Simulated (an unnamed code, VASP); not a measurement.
Al2O3: VASP beside the unnamed code

```
Al O
1.0
     2.44217    1.40999    4.14273
    -2.44217    1.40999    4.14273
     0.00000   -2.81997    4.14273
Al O
4 6
Direct
  0.84819 0.84819 0.84819
  0.65181 0.65181 0.65181
  0.15181 0.15181 0.15181
  0.34819 0.34819 0.34819
  0.05586 0.44414 0.75000
  0.75000 0.05586 0.44414
  0.44414 0.75000 0.05586
  0.94414 0.55586 0.25000
  0.25000 0.94414 0.55586
  0.55586 0.25000 0.94414
```

Alike in both runs: task single point; functional PBEsol; k mesh 6 × 6 × 6; occupations gaussian, width 0.05 eV; no spin polarisation.

|  | VASP | unnamed code |
| --- | --- | --- |
| version | VASP 6.6.1 | unnamed code |
| potentials or method | VASP PAW PBE potentials, release 64 (Al, O) | scalar-relativistic, plane waves, PAW |
| plane-wave cutoff (eV) | 520 | 520 |
| valence electrons in the cell | 48 | 48 |

|  | VASP | unnamed code | unnamed code less VASP |
| --- | --- | --- | --- |
| gap on the k mesh at the Fermi level (eV) | 5.54 | 5.53 | -0.003 |
| least direct gap on the mesh (eV) | 5.54 | 5.53 | -0.003 |
| pressure (GPa) | 0.6 | 0.5 | -0.17 |
| traceless stress, the component that is largest in VASP (GPa) | 21.64 | 21.61 | -0.035 |
| rms of the force components (eV/Å) | 0.613 | 0.604 | -0.0093 |

VASP's potentials were made for PBE, not for PBEsol, and the unnamed code warns of the same on its side. Atom by atom the forces differ by 0.010 eV/Å (rms over components).

How long it took:

|  | VASP | unnamed code |
| --- | --- | --- |
| wall time | not given | 9.7 s |
| run on | 1 core | 2 threads |
| processor | AMD EPYC 9R45 (Zen 5) | Arm Neoverse N1 |
| launch command | `mpirun -np 1 vasp_std > vasp.out` | `dft run input.yaml --threads 2 --pin off --max-ram 4096MiB --backend cpu --events-out ev --progress --plain --runs-dir out` |

Each time is that of a single run on a shared host, so it is rough. A run may also have computed things that aren't shown. The unnamed code was a development build. These times show the scale of the cost.
